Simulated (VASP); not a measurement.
# TiO2 (rutile type) (P4_2/mnm) in VASP: a series of runs

TiO2 (rutile type) is run at these levels: PBE; tasks: single point, relaxation of cell and atoms.

Everything below comes from runs of VASP 6.6.1. Logs are shortened: lines on timing, memory, paths and dates and some standing lists are left out, and cuts for length are marked.

## (1) The cell of the first run

It takes space group P4_2/mnm (No. 136, tetragonal). The conventional cell has a = 4.243 Å, b = 4.243 Å, c = 2.818 Å, α = 90.00°, β = 90.00°, γ = 90.00°. Ti (site symmetry mmm) has 6 O at 1.81 to 1.85 Å within 2.4 Å. O (site symmetry m2m) has 3 Ti at 1.81 to 1.85 Å and 1 O at 2.39 Å within 2.4 Å.

## (2) Single point, PBE

The input, INCAR:

```
SYSTEM = TiO2
PREC = Accurate
ENCUT = 520
EDIFF = 1E-6
ISMEAR = -1
SIGMA = 0.1
LREAL = .FALSE.
LASPH = .TRUE.
NELM = 80
ALGO = Normal
ISIF = 2
LWAVE = .FALSE.
LCHARG = .TRUE.
GGA = PE
LELF = .TRUE.
LVHAR = .TRUE.
NBANDS = 33
```

The input, KPOINTS:

```
Automatic mesh
0
G
  8 8 11
  0 0 0
```

The input, POSCAR:

```
TiO2
1.0
    4.2432679197      0.0000000000      0.0000000000
    0.0000000000      4.2432679197      0.0000000000
    0.0000000000      0.0000000000      2.8181168931
Ti O
2 4
Direct
    0.0000000000      0.0000000000      0.0000000000
    0.5000000000      0.5000000000      0.5000000000
    0.3010343945      0.3010343945      0.0000000000
    0.6989656055      0.6989656055      0.0000000000
    0.8010343945      0.1989656055      0.5000000000
    0.1989656055      0.8010343945      0.5000000000
```

Potentials or basis: VASP PAW PBE potentials, release 64 (Ti_sv, O).

The run is started by

```console
cat potpaw_PBE.64/Ti_sv/POTCAR potpaw_PBE.64/O/POTCAR > POTCAR
mpirun -np 1 vasp_std > vasp.out
```

OUTCAR:

```text
SYSTEM = TiO2
   PREC = Accurate
   ENCUT = 520
   EDIFF = 1E-6
   ISMEAR = -1
   LREAL = .FALSE.
   LASPH = .TRUE.
   NELM = 80
   ISIF = 2
   GGA = PE

 ion  position               nearest neighbor table
   1  0.000  0.000  0.000-   3 1.81   4 1.81   5 1.85   6 1.85   5 1.85   6 1.85
   2  0.500  0.500  0.500-   5 1.81   6 1.81   3 1.85   4 1.85   3 1.85   4 1.85
   3  0.301  0.301  0.000-   1 1.81   2 1.85   2 1.85
   4  0.699  0.699  0.000-   1 1.81   2 1.85   2 1.85
   5  0.801  0.199  0.500-   2 1.81   1 1.85   1 1.85
   6  0.199  0.801  0.500-   2 1.81   1 1.85   1 1.85

  LATTYP: Found a simple tetragonal cell.
 ALAT       =     4.2432679197
 C/A-ratio  =     0.6641383355

  Lattice vectors:

 A1 = (   4.2432679197,   0.0000000000,   0.0000000000)
 A2 = (   0.0000000000,   4.2432679197,   0.0000000000)
 A3 = (   0.0000000000,   0.0000000000,   2.8181168931)

Analysis of symmetry for initial positions (statically):
=====================================================================
 Subroutine PRICEL returns:
 Original cell was already a primitive cell.

 Routine SETGRP: Setting up the symmetry group for a
 simple tetragonal supercell.

 Subroutine GETGRP returns: Found 16 space group operations
 (whereof  8 operations were pure point group operations)
 out of a pool of 16 trial point group operations.

The static configuration has the point symmetry D_2h.
 The point group associated with its full space group is D_4h.

Analysis of symmetry for dynamics (positions and initial velocities):
=====================================================================
 Subroutine PRICEL returns:
 Original cell was already a primitive cell.

 Routine SETGRP: Setting up the symmetry group for a
 simple tetragonal supercell.

 Subroutine GETGRP returns: Found 16 space group operations
 (whereof  8 operations were pure point group operations)
 out of a pool of 16 trial point group operations.

The dynamic configuration has the point symmetry D_2h.
 The point group associated with its full space group is D_4h.

 Subroutine INISYM returns: Found 16 space group operations
 (whereof  8 operations are pure point group operations),
 and found     1 'primitive' translations

----------------------------------------------------------------------------------------

                                     Primitive cell

  volume of cell :      50.7411

  direct lattice vectors                    reciprocal lattice vectors
     4.243267920  0.000000000  0.000000000     0.235667419  0.000000000  0.000000000
     0.000000000  4.243267920  0.000000000     0.000000000  0.235667419  0.000000000
     0.000000000  0.000000000  2.818116893     0.000000000  0.000000000  0.354846885

  length of vectors
     4.243267920  4.243267920  2.818116893     0.235667419  0.235667419  0.354846885

  position of ions in fractional coordinates (direct lattice)
     0.000000000  0.000000000  0.000000000
     0.500000000  0.500000000  0.500000000
     0.301034395  0.301034395  0.000000000
     0.698965605  0.698965605  0.000000000
     0.801034395  0.198965605  0.500000000
     0.198965605  0.801034395  0.500000000

  ion indices of the primitive-cell ions
   primitive index   ion index
                 1           1
                 2           2
                 3           3
                 4           4
                 5           5
                 6           6

----------------------------------------------------------------------------------------

 KPOINTS: Automatic mesh

Automatic generation of k-mesh.
 Grid dimensions read from file:
 generate k-points for:    8    8   11

 Generating k-lattice:

  Cartesian coordinates                     Fractional coordinates (reciprocal lattice)
     0.029458427  0.000000000  0.000000000     0.125000000  0.000000000  0.000000000
     0.000000000  0.029458427  0.000000000     0.000000000  0.125000000  0.000000000
     0.000000000  0.000000000  0.032258808     0.000000000  0.000000000  0.090909091

  Length of vectors
     0.029458427  0.029458427  0.032258808

  Shift w.r.t. Gamma in fractional coordinates (k-lattice)
     0.000000000  0.000000000  0.000000000

 Subroutine IBZKPT returns following result:
 ===========================================

 Found     90 irreducible k-points:

 Following reciprocal coordinates:
            Coordinates               Weight
  0.000000  0.000000  0.000000      1.000000
  0.125000  0.000000  0.000000      4.000000
  0.250000  0.000000  0.000000      4.000000
  0.375000  0.000000  0.000000      4.000000
  0.500000  0.000000  0.000000      2.000000
  0.125000  0.125000  0.000000      4.000000
[... 16 lines left out ...]
  0.375000  0.125000  0.090909     16.000000
  0.500000  0.125000  0.090909      8.000000
 [... further k-points ...]
   k-points           NKPTS =     90   k-points in BZ     NKDIM =     90   number of bands    NBANDS=     33
   number of dos      NEDOS =    301   number of ions     NIONS =      6
   total plane-waves  NPLWV =  24576
   dimension x,y,z NGX =    32 NGY =   32 NGZ =   24
   dimension x,y,z NGXF=    64 NGYF=   64 NGZF=   48
   ions per type =               2   4
   NGX,Y,Z   is equivalent  to a cutoff of  12.54, 12.54, 14.16 a.u.
   NGXF,Y,Z  is equivalent  to a cutoff of  25.07, 25.07, 28.32 a.u.
 SYSTEM =  TiO2
   PREC   = accura    normal or accurate (medium, high low for compatibility)
   ISTART =      0    job   : 0-new  1-cont  2-samecut
   ICHARG =      2    charge: 1-file 2-atom 10-const
   ISPIN  =      1    spin polarized calculation?
   LNONCOLLINEAR =      F non collinear calculations
   LSORBIT =      F    spin-orbit coupling
   LASPH  =      T    aspherical Exc in radial PAW
   ENCUT  =  520.0 eV  38.22 Ry    6.18 a.u.   7.89  7.89  5.24*2*pi/ulx,y,z
   NELM   =     80;   NELMIN=  2; NELMDL= -5     # of ELM steps
   EDIFF  = 0.1E-05   stopping-criterion for ELM
   LREAL  =      F    real-space projection
   EDIFFG = 0.1E-04   stopping-criterion for IOM
   NSW    =      0    number of steps for IOM
   IBRION =     -1    ionic relax: 0-MD 1-quasi-New 2-CG
   NFREE  =      0    steps in history (QN), initial steepest desc. (CG)
   ISIF   =      2    stress and relaxation
   ISYM   =      2    0-nonsym 1-usesym 2-fastsym
   POTIM  = 0.5000    time-step for ionic-motion
   TEBEG  =    0.0;   TEEND  =   0.0 temperature during run
   PSTRESS=    0.0 pullay stress
   NELECT =      48.0000    total number of electrons
   NUPDOWN=      -1.0000    fix difference up-down
   EMIN   =  10.00;   EMAX   =-10.00  energy-range for DOS
   EFERMI =   0.00;   METHOD = LEGACY
   ISMEAR =    -1;   SIGMA  =   0.10  broadening in eV -4-tet -1-fermi 0-gaus
   EFERMI_NEDOS =   21; number of points for ismear=-14 and -15
   IALGO  =     38    algorithm
   IMIX   =      4    mixing-type and parameters
     AMIX     =   0.40;   BMIX     =  1.00
     AMIX_MAG =   1.60;   BMIX_MAG =  1.00
  volume/ion in A,a.u.               =       8.46        57.07
  Fermi-wavevector in a.u.,A,eV,Ry     =   1.607072  3.036925 35.139490  2.582680
  Thomas-Fermi vector in A             =   2.703159
   LORBIT       =      0    0 simple, 1 ext, 2 COOP (PROOUT), +10 PAW based schemes
   GGA     = PE    functional components
   LHFCALC =     F    Hartree Fock is set to
   AEXX    =    0.0000 exact exchange contribution
   IVDW    =     0    specifies the selected vdW correction
   LEPSILON=     F    determine dielectric tensor
   LRPA    =     F    only Hartree local field effects (RPA)
 non-spin polarized calculation
  energy-cutoff  :      520.00
  volume of cell :       50.74
 maximum number of plane-waves:      1395
 NGX is ok and might be reduce to    32

 number of electron      47.9999999 magnetization

 Free energy of the ion-electron system (eV)
  ---------------------------------------------------
  ext. energy  EPLUGINS =         0.00000000
  ---------------------------------------------------
  free energy    TOTEN  =       -50.89650213 eV

  energy without entropy =      -50.89650060  energy(sigma->0) =      -50.89650136

 E-fermi :   8.3760     XC(G=0): -12.5761

 val. band max:        7.3236444065   @ k =   0.0000   0.0000   0.0000
 cond. band min:       9.5334647306   @ k =   0.0000   0.0000   0.0000
 fundamental gap:      2.2098203241
 Fermi energy:         8.3759558068

 k-point     1 :       0.0000    0.0000    0.0000
  band No.  band energies     occupation
      1     -49.0331      2.00000
      2     -48.9788      2.00000
      3     -25.6534      2.00000
      4     -25.6534      2.00000
      5     -25.2524      2.00000
      6     -25.2524      2.00000
[... 25 lines left out ...]
     32      15.6066      0.00000
     33      15.6067      0.00000

 k-point     2 :       0.1250    0.0000    0.0000
  band No.  band energies     occupation
      1     -49.0310      2.00000
      2     -48.9808      2.00000
      3     -25.6408      2.00000
      4     -25.6387      2.00000
      5     -25.2703      2.00000
      6     -25.2679      2.00000
[... 25 lines left out ...]
     32      15.5095      0.00000
     33      15.5324      0.00000

 k-point     3 :       0.2500    0.0000    0.0000
  band No.  band energies     occupation
      1     -49.0250      2.00000
      2     -48.9866      2.00000
      3     -25.6040      2.00000
      4     -25.5968      2.00000
      5     -25.3197      2.00000
      6     -25.3118      2.00000
[... 25 lines left out ...]
     32      15.2694      0.00000
     33      15.3353      0.00000

 k-point     4 :       0.3750    0.0000    0.0000
  band No.  band energies     occupation
      1     -49.0162      2.00000
      2     -48.9954      2.00000
      3     -25.5467      2.00000
      4     -25.5344      2.00000
      5     -25.3894      2.00000
      6     -25.3764      2.00000
[... 673 lines left out ...]
     32      14.8470      0.00000
     33      15.3623      0.00000

 k-point    23 :       0.3750    0.1250    0.0909
  band No.  band energies     occupation
      1     -49.0087      2.00000
      2     -48.9902      2.00000
      3     -25.6008      2.00000
      4     -25.4886      2.00000
      5     -25.4260      2.00000
      6     -25.3056      2.00000
[... 25 lines left out ...]
     32      14.8673      0.00000
     33      15.1606      0.00000

 k-point    24 :       0.5000    0.1250    0.0909
  band No.  band energies     occupation
      1     -48.9994      2.00000
      2     -48.9994      2.00000
      3     -25.5460      2.00000
      4     -25.5460      2.00000
      5     -25.3679      2.00000
      6     -25.3679      2.00000
[... 25 lines left out ...]
     32      14.8270      0.00000
     33      15.5752      0.00000

 [... further k-points ...]

------------------------ aborting loop because EDIFF is reached ----------------------------------------

  FORCE on cell =-STRESS in cart. coord.  units (eV):
  Direction    XX          YY          ZZ          XY          YZ          ZX
  --------------------------------------------------------------------------------------
  -------------------------------------------------------------------------------------
  Total       25.9006268     25.9006268     25.9524323      0.0000000      0.0000000      0.0000000
  in kB      817.8260607    817.8260607    819.4618475      0.0000000      0.0000000      0.0000000
  external PRESSURE =     818.3713230 kB  Pullay stress =       0.0000000 kB

 VOLUME and BASIS-vectors are now :
 -----------------------------------------------------------------------------
  energy-cutoff  :      520.00
  volume of cell :       50.74
      direct lattice vectors                 reciprocal lattice vectors
     4.243267920  0.000000000  0.000000000     0.235667419  0.000000000  0.000000000
     0.000000000  4.243267920  0.000000000     0.000000000  0.235667419  0.000000000
     0.000000000  0.000000000  2.818116893     0.000000000  0.000000000  0.354846885

 POSITION                                       TOTAL-FORCE (eV/Angst)
 -----------------------------------------------------------------------------------
      0.00000      0.00000      0.00000         0.000000     -0.000000      0.000000
      2.12163      2.12163      1.40906         0.000000     -0.000000      0.000000
      1.27737      1.27737      0.00000        -0.012603     -0.012603      0.000000
      2.96590      2.96590      0.00000         0.012603      0.012603     -0.000000
      3.39900      0.84426      1.40906        -0.012603      0.012603      0.000000
      0.84426      3.39900      1.40906         0.012603     -0.012603      0.000000
 -----------------------------------------------------------------------------------
    total drift:                                0.000000     -0.000000     -0.000000

  FREE ENERGIE OF THE ION-ELECTRON SYSTEM (eV)
  ---------------------------------------------------
  free  energy   TOTEN  =       -50.8965021306 eV

  energy  without entropy=      -50.8965005973  energy(sigma->0) =      -50.89650136
```

It took 52 s on 1 thread of Intel Xeon 6975P-C (Granite Rapids), shared host; peak memory 0.24 GiB.

What came out:

```
Free energy            : -50.8965 eV
Pressure               : 81.8 GPa
Largest force          : 0.018 eV/Å
Band gap on the k mesh : 2.21 eV
```

Forces on the atoms (eV/Å):
```
Ti   0.000  0.000  0.000
Ti   0.000  0.000  0.000
O   -0.013 -0.013  0.000
O    0.013  0.013  0.000
O   -0.013  0.013  0.000
O    0.013 -0.013  0.000
```

Stress tensor (GPa, compression positive):
```
81.78  0.00  0.00
 0.00 81.78  0.00
 0.00  0.00 81.95
```

Caveat: the cell stands under pressure. A k mesh can miss the band edges.

## (3) Relaxation of cell and atoms, PBE, target pressure 81 GPa, at which the enthalpy is minimised

This run uses another cell than the first one, of 8.52 Å³/atom.

The input, INCAR:

```
SYSTEM = TiO2
PREC     = Accurate       ! precision mode
ENCUT    = 600            ! plane-wave cutoff, eV
EDIFF    = 1E-7           ! SCF threshold, eV
ISMEAR   = -1             ! smearing method
SIGMA    = 0.1            ! smearing width, eV
LREAL    = .False.        ! projectors in reciprocal space
LASPH    = .True.         ! aspherical terms in the spheres
NELM     = 100            ! most SCF steps
ALGO     = Normal         ! electronic algorithm
ISIF     = 3              ! what is computed and relaxed
LWAVE    = .False.        ! write WAVECAR
LCHARG   = .False.        ! write CHGCAR
GGA      = PE             ! functional
IBRION   = 2              ! ionic algorithm
NSW      = 60             ! ionic steps
EDIFFG   = -0.005         ! ionic threshold
PSTRESS  = 810.0
```

The input, KPOINTS:

```
Automatic mesh
0
Gamma
  8 8 11
  0 0 0
```

The input, POSCAR:

```
TiO2
1.0
    4.2626926883      0.0000000000      0.0000000000
    0.0000000000      4.2626926883      0.0000000000
    0.0000000000      0.0000000000      2.8133771743
Ti O
2 4
Direct
    0.0000000000      0.0000000000      0.0000000000
    0.5000000000      0.5000000000      0.5000000000
    0.3050000000      0.3050000000      0.0000000000
    0.6950000000      0.6950000000      0.0000000000
    0.8050000000      0.1950000000      0.5000000000
    0.1950000000      0.8050000000      0.5000000000
```

Potentials or basis: VASP PAW PBE potentials, release 64 (Ti_sv, O).

The run is started by

```console
cat potpaw_PBE.64/Ti_sv/POTCAR potpaw_PBE.64/O/POTCAR > POTCAR
mpirun -np 1 vasp_std > vasp.out
```

Run time: 5.9 min. Hardware: 1 thread of Intel Xeon 6975P-C (Granite Rapids), shared host; peak memory 0.27 GiB.

Results (log left out):

```
Free energy                                                : -50.9333 eV
Relaxed volume                                             : 8.46 Å³/atom
Relaxed cell                                               : a = 4.244 Å, b = 4.244 Å, c = 2.819 Å, α = 90.00°, β = 90.00°, γ = 90.00°
Space group after relaxing (to 0.1 Å)                      : P4_2/mnm (No. 136)
Energy change on relaxing (the run minimises the enthalpy) : +18.4 meV/atom
Ionic steps                                                : 10
Pressure after relaxing                                    : 81.0 GPa
Largest force after relaxing                               : 0.004 eV/Å
Band gap on the k mesh                                     : 2.21 eV
```

Forces on the atoms (eV/Å):
```
Ti   0.000  0.000  0.000
Ti   0.000  0.000  0.000
O    0.003  0.003  0.000
O   -0.003 -0.003  0.000
O    0.003 -0.003  0.000
O   -0.003  0.003  0.000
```

The path:
```
step  energy change (eV)  largest force (eV/Å)  pressure (GPa)  volume (Å³)
   1              0.0000                1.0891           79.17        51.12
   2              0.4103                1.4395           84.37        50.40
   3              0.0995                0.0239           80.67        50.80
   4              0.1027                0.0018           80.70        50.80
   5              0.1607                0.0052           81.98        50.68
   6              0.1354                0.0037           81.43        50.73
   7              0.1070                0.0090           80.93        50.79
   8              0.1106                0.0083           80.98        50.78
   9              0.1112                0.0083           81.00        50.78
  10              0.1103                0.0041           80.97        50.78
```

Final structure:
```
Ti O
1.0
     4.24425    0.00000    0.00000
     0.00000    4.24425    0.00000
     0.00000    0.00000    2.81911
Ti O
2 4
Direct
  0.00000 0.00000 0.00000
  0.50000 0.50000 0.50000
  0.30097 0.30097 0.00000
  0.69903 0.69903 0.00000
  0.80097 0.19903 0.50000
  0.19903 0.80097 0.50000
```

Levels at points of the mesh, in eV from the valence-band top:
```
           k point  band 21  band 22  band 23  band 24  band 25  band 26  band 27  band 28
(0.00, 0.00, 0.00)    -0.83    -0.47    -0.47     0.00     2.21     2.64     2.82     3.00
(0.50, 0.00, 0.00)    -2.17    -2.17    -0.98    -0.98     3.20     3.20     3.92     3.92
(0.50, 0.50, 0.00)    -1.57    -1.57    -1.06    -1.06     2.31     2.31     3.05     3.05
```

Caveat: the cell is relaxed towards a set pressure, so the run minimises the enthalpy, not the energy.
